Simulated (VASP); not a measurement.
# FeSeO (Pmmn) in VASP: single point with r2SCAN

Aim: the single point of FeSeO with r2SCAN.

Program: VASP 6.6.1. These are calculated values, not measurements. Logs are shortened: lines on timing, memory, paths and dates and some standing lists are left out, and cuts for length are marked.

### 1 The cell of the first run

Symmetry: Pmmn, No. 59, orthorhombic system. Conventional cell: a = 3.268 Å, b = 3.714 Å, c = 7.577 Å, α = 90.00°, β = 90.00°, γ = 90.00°. Fe (site symmetry mm2) has 4 O at 1.86 to 2.13 Å and 2 Se at 2.27 Å within 2.5 Å. Within 3.0 Å of Se (site symmetry mm2) lie 2 Fe at 2.27 Å and 5 O at 2.94 to 2.99 Å. O (site symmetry mm2) has 4 Fe at 1.86 to 2.13 Å within 2.5 Å.

### 2 Single point, r2SCAN

POSCAR reads:

```
FeSeO
1.0
    3.7139864300      0.0000000000      0.0000000000
    0.0000000000      7.5765322800      0.0000000000
    0.0000000000      0.0000000000      3.2683081800
Fe Se O
2 2 2
Direct
    0.0000000000      0.0970000000      0.5000000000
    0.5000000000      0.9030000000      0.0000000000
    0.0000000000      0.3050000000      0.0000000000
    0.5000000000      0.6950000000      0.5000000000
    0.0000000000      0.9170000000      0.0000000000
    0.5000000000      0.0830000000      0.5000000000
```

INCAR.step1 reads:

```
SYSTEM = FeSeO
PREC = Accurate ; ENCUT = 520
ISMEAR = -5 ; SIGMA = 0.1232
LREAL = .FALSE. ; LASPH = .TRUE.
NELM = 100 ; LMAXMIX = 4
GGA = PE ; ALGO = Normal
EDIFF = 1E-4 ; LWAVE = .TRUE.
LCHARG = .FALSE.
```

INCAR.step2 reads:

```
SYSTEM = FeSeO
PREC = Accurate ; ENCUT = 520
EDIFF = 1E-6 ; ISMEAR = -1
SIGMA = 0.1232 ; LREAL = .FALSE.
LASPH = .TRUE. ; NELM = 100
ALGO = Normal ; ISIF = 2
LWAVE = .FALSE. ; LCHARG = .FALSE.
LMAXMIX = 4 ; METAGGA = R2SCAN
LMIXTAU = .TRUE. ; LORBIT = 11
ISTART = 1
```

KPOINTS reads:

```
regular mesh
0
G
  9 5 10
  0 0 0
```

Potentials or basis: VASP PAW PBE potentials, release 64 (Fe, Se, O).

On the command line:

```console
$ cat potpaw_PBE.64/Fe/POTCAR potpaw_PBE.64/Se/POTCAR potpaw_PBE.64/O/POTCAR > POTCAR
$ cp INCAR.step1 INCAR
$ mpirun -np 1 vasp_std > vasp.out
$ cp INCAR.step2 INCAR
$ mpirun -np 1 vasp_std > vasp.out
```

OUTCAR:

```text
SYSTEM = FeSeO
   PREC = Accurate
   ENCUT = 520
   EDIFF = 1E-6
   ISMEAR = -1
   LREAL = .FALSE.
   LASPH = .TRUE.
   NELM = 100
   ISIF = 2
   METAGGA = R2SCAN
   LORBIT = 11
   ISTART = 1

 ion  position               nearest neighbor table
   1  0.000  0.097  0.500-   6 1.86   6 1.86   5 2.13   5 2.13   3 2.27   3 2.27   2 2.88   2 2.88
                             2 2.88   2 2.88
   2  0.500  0.903  0.000-   5 1.86   5 1.86   6 2.13   6 2.13   4 2.27   4 2.27   1 2.88   1 2.88
                             1 2.88   1 2.88
   3  0.000  0.305  0.000-   1 2.27   1 2.27
   4  0.500  0.695  0.500-   2 2.27   2 2.27
   5  0.000  0.917  0.000-   2 1.86   2 1.86   1 2.13   1 2.13
   6  0.500  0.083  0.500-   1 1.86   1 1.86   2 2.13   2 2.13

  LATTYP: Found a simple orthorhombic cell.
 ALAT       =     3.2683081800
 B/A-ratio  =     1.1363635941
 C/A-ratio  =     2.3181817205

  Lattice vectors:

 A1 = (   0.0000000000,   0.0000000000,   3.2683081800)
 A2 = (   3.7139864300,   0.0000000000,   0.0000000000)
 A3 = (   0.0000000000,   7.5765322800,   0.0000000000)

Analysis of symmetry for initial positions (statically):
=====================================================================
 Subroutine PRICEL returns:
 Original cell was already a primitive cell.

 Routine SETGRP: Setting up the symmetry group for a
 simple orthorhombic supercell.

 Subroutine GETGRP returns: Found  8 space group operations
 (whereof  4 operations were pure point group operations)
 out of a pool of  8 trial point group operations.

The static configuration has the point symmetry C_2v.
 The point group associated with its full space group is D_2h.

Analysis of symmetry for dynamics (positions and initial velocities):
=====================================================================
 Subroutine PRICEL returns:
 Original cell was already a primitive cell.

 Routine SETGRP: Setting up the symmetry group for a
 simple orthorhombic supercell.

 Subroutine GETGRP returns: Found  8 space group operations
 (whereof  4 operations were pure point group operations)
 out of a pool of  8 trial point group operations.

The dynamic configuration has the point symmetry C_2v.
 The point group associated with its full space group is D_2h.

 Subroutine INISYM returns: Found  8 space group operations
 (whereof  4 operations are pure point group operations),
 and found     1 'primitive' translations

----------------------------------------------------------------------------------------

                                     Primitive cell

  volume of cell :      91.9674

  direct lattice vectors                    reciprocal lattice vectors
     3.713986430  0.000000000  0.000000000     0.269252465  0.000000000  0.000000000
     0.000000000  7.576532280  0.000000000     0.000000000  0.131986503  0.000000000
     0.000000000  0.000000000  3.268308180     0.000000000  0.000000000  0.305968698

  length of vectors
     3.713986430  7.576532280  3.268308180     0.269252465  0.131986503  0.305968698

  position of ions in fractional coordinates (direct lattice)
     0.000000000  0.097000000  0.500000000
     0.500000000  0.903000000  0.000000000
     0.000000000  0.305000000  0.000000000
     0.500000000  0.695000000  0.500000000
     0.000000000  0.917000000  0.000000000
     0.500000000  0.083000000  0.500000000

  ion indices of the primitive-cell ions
   primitive index   ion index
                 1           1
                 2           2
                 3           3
                 4           4
                 5           5
                 6           6

----------------------------------------------------------------------------------------

 KPOINTS: regular mesh

Automatic generation of k-mesh.
 Grid dimensions read from file:
 generate k-points for:    9    5   10

 Generating k-lattice:

  Cartesian coordinates                     Fractional coordinates (reciprocal lattice)
     0.029916941  0.000000000  0.000000000     0.111111111  0.000000000  0.000000000
     0.000000000  0.026397301  0.000000000     0.000000000  0.200000000  0.000000000
     0.000000000  0.000000000  0.030596870     0.000000000  0.000000000  0.100000000

  Length of vectors
     0.029916941  0.026397301  0.030596870

  Shift w.r.t. Gamma in fractional coordinates (k-lattice)
     0.000000000  0.000000000  0.000000000

 Subroutine IBZKPT returns following result:
 ===========================================

 Found     90 irreducible k-points:

 Following reciprocal coordinates:
            Coordinates               Weight
  0.000000  0.000000  0.000000      1.000000
  0.111111  0.000000  0.000000      2.000000
  0.222222  0.000000  0.000000      2.000000
  0.333333  0.000000  0.000000      2.000000
  0.444444  0.000000  0.000000      2.000000
  0.000000  0.200000  0.000000      2.000000
[... 16 lines left out ...]
  0.222222  0.200000  0.100000      8.000000
  0.333333  0.200000  0.100000      8.000000
 [... further k-points ...]
   k-points           NKPTS =     90   k-points in BZ     NKDIM =     90   number of bands    NBANDS=     24
   number of dos      NEDOS =    301   number of ions     NIONS =      6
   total plane-waves  NPLWV =  37632
   dimension x,y,z NGX =    28 NGY =   56 NGZ =   24
   dimension x,y,z NGXF=    56 NGYF=  112 NGZF=   48
   ions per type =               2   2   2
   NGX,Y,Z   is equivalent  to a cutoff of  12.53, 12.29, 12.21 a.u.
   NGXF,Y,Z  is equivalent  to a cutoff of  25.07, 24.58, 24.42 a.u.
 SYSTEM =  FeSeO
   PREC   = accura    normal or accurate (medium, high low for compatibility)
   ISTART =      1    job   : 0-new  1-cont  2-samecut
   ICHARG =      0    charge: 1-file 2-atom 10-const
   ISPIN  =      1    spin polarized calculation?
   LNONCOLLINEAR =      F non collinear calculations
   LSORBIT =      F    spin-orbit coupling
   LASPH  =      T    aspherical Exc in radial PAW
   ENCUT  =  520.0 eV  38.22 Ry    6.18 a.u.   6.91 14.09  6.08*2*pi/ulx,y,z
   NELM   =    100;   NELMIN=  2; NELMDL=  0     # of ELM steps
   EDIFF  = 0.1E-05   stopping-criterion for ELM
   LREAL  =      F    real-space projection
   EDIFFG = 0.1E-04   stopping-criterion for IOM
   NSW    =      0    number of steps for IOM
   IBRION =     -1    ionic relax: 0-MD 1-quasi-New 2-CG
   NFREE  =      0    steps in history (QN), initial steepest desc. (CG)
   ISIF   =      2    stress and relaxation
   ISYM   =      2    0-nonsym 1-usesym 2-fastsym
   POTIM  = 0.5000    time-step for ionic-motion
   TEBEG  =    0.0;   TEEND  =   0.0 temperature during run
   PSTRESS=    0.0 pullay stress
   NELECT =      40.0000    total number of electrons
   NUPDOWN=      -1.0000    fix difference up-down
   EMIN   =  10.00;   EMAX   =-10.00  energy-range for DOS
   EFERMI =   0.00;   METHOD = LEGACY
   ISMEAR =    -1;   SIGMA  =   0.12  broadening in eV -4-tet -1-fermi 0-gaus
   EFERMI_NEDOS =   21; number of points for ismear=-14 and -15
   IALGO  =     38    algorithm
   IMIX   =      4    mixing-type and parameters
     AMIX     =   0.40;   BMIX     =  1.00
     AMIX_MAG =   1.60;   BMIX_MAG =  1.00
  volume/ion in A,a.u.               =      15.33       103.44
  Fermi-wavevector in a.u.,A,eV,Ry     =   1.240367  2.343954 20.932706  1.538510
  Thomas-Fermi vector in A             =   2.374811
   LORBIT       =     11    0 simple, 1 ext, 2 COOP (PROOUT), +10 PAW based schemes
   METAGGA = R2SCAN    functional components
   LHFCALC =     F    Hartree Fock is set to
   AEXX    =    0.0000 exact exchange contribution
   IVDW    =     0    specifies the selected vdW correction
   LEPSILON=     F    determine dielectric tensor
   LRPA    =     F    only Hartree local field effects (RPA)
 non-spin polarized calculation
  energy-cutoff  :      520.00
  volume of cell :       91.97
 maximum number of plane-waves:      2504
 NGX is ok and might be reduce to    28

 number of electron      39.9999991 magnetization

 Free energy of the ion-electron system (eV)
  ---------------------------------------------------
  ext. energy  EPLUGINS =         0.00000000
  ---------------------------------------------------
  free energy    TOTEN  =       -71.91788875 eV

  energy without entropy =      -71.54250745  energy(sigma->0) =      -71.73019810

 E-fermi :   3.1083     XC(G=0): -10.8826

 val. band max:        3.1052051863   @ k =   0.3333   0.0000   0.5000
 cond. band min:       3.1113439107   @ k =   0.3333   0.4000   0.0000
 fundamental gap:      0.0061387244
 Fermi energy:         3.1083410669

 k-point     1 :       0.0000    0.0000    0.0000
  band No.  band energies     occupation
      1     -17.7412      2.00000
      2     -16.7260      2.00000
      3     -10.5369      2.00000
      4     -10.4252      2.00000
      5      -2.9764      2.00000
      6      -2.2832      2.00000
[... 16 lines left out ...]
     23       4.0359      0.00107
     24       4.5539      0.00002

 k-point     2 :       0.1111    0.0000    0.0000
  band No.  band energies     occupation
      1     -17.6717      2.00000
      2     -16.7049      2.00000
      3     -10.5029      2.00000
      4     -10.4052      2.00000
      5      -3.2253      2.00000
      6      -2.3986      2.00000
[... 16 lines left out ...]
     23       4.4635      0.00003
     24       4.9129      0.00000

 k-point     3 :       0.2222    0.0000    0.0000
  band No.  band energies     occupation
      1     -17.4792      2.00000
      2     -16.6627      2.00000
      3     -10.4158      2.00000
      4     -10.3543      2.00000
      5      -3.7184      2.00000
      6      -2.7753      2.00000
[... 16 lines left out ...]
     23       5.2945      0.00000
     24       5.5123      0.00000
[... 514 lines left out ...]
 k-point    23 :       0.2222    0.2000    0.1000
  band No.  band energies     occupation
      1     -17.4437      2.00000
      2     -16.6672      2.00000
      3     -10.4536      2.00000
      4     -10.1764      2.00000
      5      -3.7097      2.00000
      6      -2.7026      2.00000
[... 16 lines left out ...]
     23       5.1368      0.00000
     24       5.5128      0.00000

 k-point    24 :       0.3333    0.2000    0.1000
  band No.  band energies     occupation
      1     -17.1812      2.00000
      2     -16.6523      2.00000
      3     -10.3321      2.00000
      4     -10.1392      2.00000
      5      -4.1213      2.00000
      6      -3.3759      2.00000
[... 16 lines left out ...]
     23       5.5149      0.00000
     24       5.8179      0.00000

 [... further k-points ...]
[... 5 lines left out ...]
  --------------------------------------------------------------------------------------
  -------------------------------------------------------------------------------------
  Total       -4.5459852      1.8873224     -0.8417587      0.0000000      0.0000000      0.0000000
  in kB      -79.1962847     32.8793252    -14.6644041      0.0000000      0.0000000      0.0000000
  external PRESSURE =     -20.3271212 kB  Pullay stress =       0.0000000 kB

 VOLUME and BASIS-vectors are now :
 -----------------------------------------------------------------------------
  energy-cutoff  :      520.00
  volume of cell :       91.97
      direct lattice vectors                 reciprocal lattice vectors
     3.713986430  0.000000000  0.000000000     0.269252465  0.000000000  0.000000000
     0.000000000  7.576532280  0.000000000     0.000000000  0.131986503  0.000000000
     0.000000000  0.000000000  3.268308180     0.000000000  0.000000000  0.305968698

 POSITION                                       TOTAL-FORCE (eV/Angst)
 -----------------------------------------------------------------------------------
      0.00000      0.73492      1.63415         0.000000      1.523808      0.000000
      1.85699      6.84161      0.00000         0.000000     -1.523808      0.000000
      0.00000      2.31084      0.00000         0.000000      0.417027      0.000000
      1.85699      5.26569      1.63415         0.000000     -0.417027      0.000000
      0.00000      6.94768      0.00000         0.000000      1.578728      0.000000
      1.85699      0.62885      1.63415         0.000000     -1.578728      0.000000
 -----------------------------------------------------------------------------------
    total drift:                                0.000000      0.000000      0.000000

  FREE ENERGIE OF THE ION-ELECTRON SYSTEM (eV)
  ---------------------------------------------------
  free  energy   TOTEN  =       -71.9178887493 eV

  energy  without entropy=      -71.5425074549  energy(sigma->0) =      -71.73019810

 total charge

# of ion       s       p       d       tot
------------------------------------------
    1        0.428   0.615   6.320   7.363
    2        0.428   0.615   6.320   7.363
    3        1.492   2.287   0.047   3.826
    4        1.492   2.287   0.047   3.826
    5        1.572   3.446   0.000   5.018
    6        1.572   3.446   0.000   5.018
--------------------------------------------------
tot          6.985  12.695  12.734  32.413
```

Wall time 7.9 min (1 thread of Intel Xeon Platinum 8488C (Sapphire Rapids), shared host); peak memory 0.33 GiB.

What came out:

```yaml
Free_energy: -71.9179 eV
Pressure: -2.0 GPa
Largest_force: 1.579 eV/Å
Band_gap_on_the_k_mesh: zero (band 20 reaches 3.32 eV, above the bottom of band 21 at 2.83 eV)
Valence_electrons_inside_the_program's_atomic_spheres: Fe 7.36; Se 3.83; O 5.02
```

Forces on the atoms (eV/Å):
```
Fe   0.000  1.524  0.000
Fe   0.000 -1.524  0.000
Se   0.000  0.417  0.000
Se   0.000 -0.417  0.000
O    0.000  1.579  0.000
O    0.000 -1.579  0.000
```

Levels at points of the mesh, in eV from the Fermi level:
| k point | band 16 | band 17 | band 18 | band 19 | band 20 | band 21 | band 22 | band 23 | band 24 |
| --- | --- | --- | --- | --- | --- | --- | --- | --- | --- |
| (0.00, 0.00, 0.00) | -1.27 | -0.88 | -0.87 | -0.79 | -0.70 | 0.49 | 0.91 | 0.93 | 1.45 |
| (0.00, 0.00, 0.50) | -2.05 | -1.12 | -1.12 | -0.64 | -0.64 | 0.89 | 0.89 | 0.93 | 0.93 |

Caveat: the PAW data sets were made with another functional, which shifts forces and pressure a little; the run has no spin polarisation; semilocal functionals often make such compounds metallic where correlation or magnetic order opens a gap, which also shifts bond lengths.
